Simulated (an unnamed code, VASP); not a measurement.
**Ni2PdO3: VASP beside the unnamed code**

```
Ni Pd O
1.0
     0.00000    0.00000    3.10143
     0.00000   -3.29854    0.00000
     5.39044    1.64927   -1.55072
Ni Pd O
2 1 3
Direct
  0.35390 0.35390 0.70780
  0.64610 0.64610 0.29220
  0.00000 0.00000 0.00000
  0.00000 0.50000 0.00000
  0.15190 0.15190 0.30380
  0.84810 0.84810 0.69620
```

Alike in both runs: task single point; functional r2SCAN; k mesh 8 × 8 × 8; occupations gaussian, width 0.0269 eV; no spin polarisation.

|  | VASP | unnamed code |
| --- | --- | --- |
| version | VASP 6.6.1 | unnamed code |
| potentials or method | VASP PAW PBE potentials, release 64 (Ni, Pd, O) | PAW plane waves |
| plane-wave cutoff (eV) | 660 | 500 |
| valence electrons in the cell | 48 | 72 |

```csv
,VASP,unnamed code,unnamed code less VASP
rms of the force components (eV/Å),5.061,5.169,+0.1088
```

VASP's potentials were made for PBE, not for r2SCAN. Atom by atom the forces differ by 0.117 eV/Å (rms over components). VASP's potentials hold 48 valence electrons a cell and the unnamed code's 72, so a difference there can come from the potentials and not from the codes.

How long it took:

|  | VASP | unnamed code |
| --- | --- | --- |
| wall time | not given | 90 s |
| run on | 1 core | 1 thread |
| processor | virtual AMD Turin | Arm Neoverse V2 |
| launch command | `mpirun -np 1 vasp_std > vasp.out` | `dft run input.yaml --threads 1 --pin off --max-ram 2560MiB --backend cpu --events-out ev --progress --plain --runs-dir out` |

Each run was timed once on a host shared with other jobs, which can slow it. A time includes anything else that the run computed. The unnamed code was a development build.
